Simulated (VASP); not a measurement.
**LiPr3N2: single point with PBE**

LiPr3N2:

```
CELL_PARAMETERS angstrom
-2.46027 2.46027 6.01290
2.46027 -2.46027 6.01290
2.46027 2.46027 -6.01290
ATOMIC_POSITIONS crystal
Li 0.00000 0.00000 0.00000
Pr 0.75000 0.25000 0.50000
Pr 0.25000 0.75000 0.50000
Pr 0.50000 0.50000 0.00000
N 0.69846 0.69846 0.00000
N 0.30154 0.30154 0.00000
```

The cell was built from a structure type or drawn by symmetry, and may not be a known phase.

```yaml
Program: VASP 6.6.1
Task: single point
Functional: PBE
Potentials_or_basis: VASP PAW PBE potentials, release 64 (Li_sv, Pr_3, N), 4f in core
Cutoff: 750 eV
k_mesh: 6 × 6 × 6
Occupations: gaussian, width 0.1 eV
Spin: no spin polarisation
Dipole_correction: no
Mended: yes
Further_INCAR_settings: ALGO = Normal; EDIFF = 1e-06; NBANDS = 32
```

```json
{
  "Pressure": "-0.1 GPa",
  "Largest force": "0.016 eV/Å",
  "Band gap on the k mesh": "zero (bands 23 and 24 overlap by 0.32 eV)"
}
```

Forces in eV/Å, atoms in the order of the input:
```
Li   0.000  0.000  0.000
Pr   0.000  0.000  0.000
Pr   0.000  0.000  0.000
Pr   0.000  0.000  0.000
N    0.000  0.000 -0.016
N    0.000  0.000  0.016
```

Stress tensor (GPa, compression positive):
```
-0.05  0.00  0.00
 0.00 -0.05  0.00
 0.00  0.00 -0.18
```

Levels at points of the mesh, in eV from the Fermi level:
```csv
k point,band 21,band 22,band 23,band 24,band 25,band 26
"(0.00, 0.00, 0.00)",-1.79,-1.79,-0.34,0.47,1.96,1.96
"(0.50, 0.00, 0.00)",-1.92,-1.21,-0.42,0.36,0.36,1.94
"(0.50, 0.50, 0.00)",-1.91,-0.77,-0.08,0.53,0.98,1.56
"(0.50, 0.50, 0.50)",-1.30,-1.30,-0.36,-0.23,0.02,2.22
```

Run time: 4.2 min on 1 thread of Intel(R) Xeon(R) 6975P-C (Granite Rapids) (shared host), peak memory 0.66 GiB.

Caveat: spin-orbit coupling is left out, which moves the levels of the heavy elements; the 4f electrons are frozen in the core, so they carry no moment and show no levels; the run has no spin polarisation. Spin polarisation is off, so any magnetic state and its effect on volume and gap are missing.
